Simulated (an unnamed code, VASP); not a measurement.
# WC in VASP and in the unnamed code

```
W C
1.0
     2.97542    0.00000    0.00000
    -1.48771    2.57679    0.00000
     0.00000    0.00000   11.03158
W C
4 4
Cartesian
  1.4877 0.8589 9.6840
  0.0000 1.7179 1.3475
  0.0000 1.7179 4.1682
  1.4877 0.8589 6.8633
  0.0000 0.0000 0.0000
  0.0000 0.0000 5.5158
  1.4877 0.8589 2.7579
  0.0000 1.7179 8.2737
```

Alike in both runs: functional PBE; k mesh 12 × 12 × 4; occupations gaussian, width 0.1 eV; no spin polarisation.

The unnamed code relaxed the structure, and its values are those at the end. VASP's run is a single point on that final structure, the one shown.

|  | VASP | unnamed code |
| --- | --- | --- |
| version | VASP 6.6.1 | unnamed code |
| potentials or method | VASP PAW PBE potentials, release 64 (W_sv, C_h) | scalar-relativistic, plane waves, PAW |
| plane-wave cutoff (eV) | 1300 | 420 |
| valence electrons in the cell | 72 | 72 |

|  | VASP | unnamed code | unnamed code less VASP |
| --- | --- | --- | --- |
| gap on the k mesh at the Fermi level (eV) | none | none | - |
| pressure (GPa) | 0.9 | 0.0 | -0.92 |

A gap of «none» marks a metal or a gap that the smearing closes.

Neither program's run includes spin-orbit coupling.

Run times:

- unnamed code: 135 s of wall time on 1 thread of an Intel Xeon at 2.5 GHz (Skylake/Cascade Lake), started by `dft run input.yaml --threads 1 --pin off --max-ram 2560MiB --backend cpu --events-out ev --progress --plain --runs-dir out`.

Each time is that of a single run on a shared host, so it is rough. The unnamed code's time covers its whole relaxation, of 5 steps. The unnamed code was a development build. These times show the scale of the cost.
